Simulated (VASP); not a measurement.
Write the native input for VASP 6.6.1 that does the following.

```yaml
Task: single point
Functional: PBE
Dispersion: D3(BJ)
Potentials_or_basis: VASP PAW PBE potentials, release 64 (Nb_sv, N)
Cutoff: 520 eV
k_mesh: 15 × 15 × 1
Occupations: gaussian, width 0.1 eV
Spin: no spin polarisation
Dipole_correction: yes
Further_INCAR_settings: ALGO = Normal; EDIFF = 1e-06; NBANDS = 22; NELMDL = -8
```

The structure of Nb2N lies in POSCAR:

```
Nb2N
1.0
    3.0530000000      0.0000000000      0.0000000000
   -1.5265000000      2.6439755578      0.0000000000
    0.0000000000      0.0000000000     30.0000000000
Nb N
2 1
Direct
    0.3333333333      0.6666666667      0.5367666667
    0.6666666667      0.3333333333      0.4632333333
    0.0000000000      0.0000000000      0.5000000000
```

One way to write it, as run:

INCAR

```
SYSTEM = Nb2N
PREC     = Accurate       ! precision mode
ENCUT    = 520            ! plane-wave cutoff, eV
EDIFF    = 1E-6           ! SCF threshold, eV
ISMEAR   = 0              ! smearing method
SIGMA    = 0.1            ! smearing width, eV
LREAL    = .FALSE.        ! projectors in reciprocal space
LASPH    = .TRUE.         ! aspherical terms in the spheres
NELM     = 120            ! most SCF steps
ALGO     = Normal         ! electronic algorithm
ISIF     = 2              ! what is computed and relaxed
LWAVE    = .FALSE.        ! write WAVECAR
LCHARG   = .FALSE.        ! write CHGCAR
LDIPOL   = .TRUE.       
IDIPOL   = 3            
DIPOL    = 0.5 0.5 0.500
GGA      = PE             ! functional
IVDW     = 12             ! dispersion correction
NBANDS   = 22             ! bands
GGA_COMPAT= .FALSE.      
NELMDL   = -8
```

KPOINTS

```
Automatic mesh
0
G
  15 15 1
  0 0 0
```

Potentials or basis: VASP PAW PBE potentials, release 64 (Nb_sv, N).

Run with:

```console
$ cat potpaw_PBE.64/Nb_sv/POTCAR potpaw_PBE.64/N/POTCAR > POTCAR
$ mpirun -np 1 vasp_std > vasp.out
```

It gave:

```
Largest force              : 1.473 eV/Å
Band gap on the k mesh     : zero (an odd number of electrons rules out a gap without spin polarisation)
Dispersion energy per atom : -0.336 eV
```

It took 7.5 min on 1 thread of Intel Xeon 8259CL (shared host), peak memory 0.42 GiB.
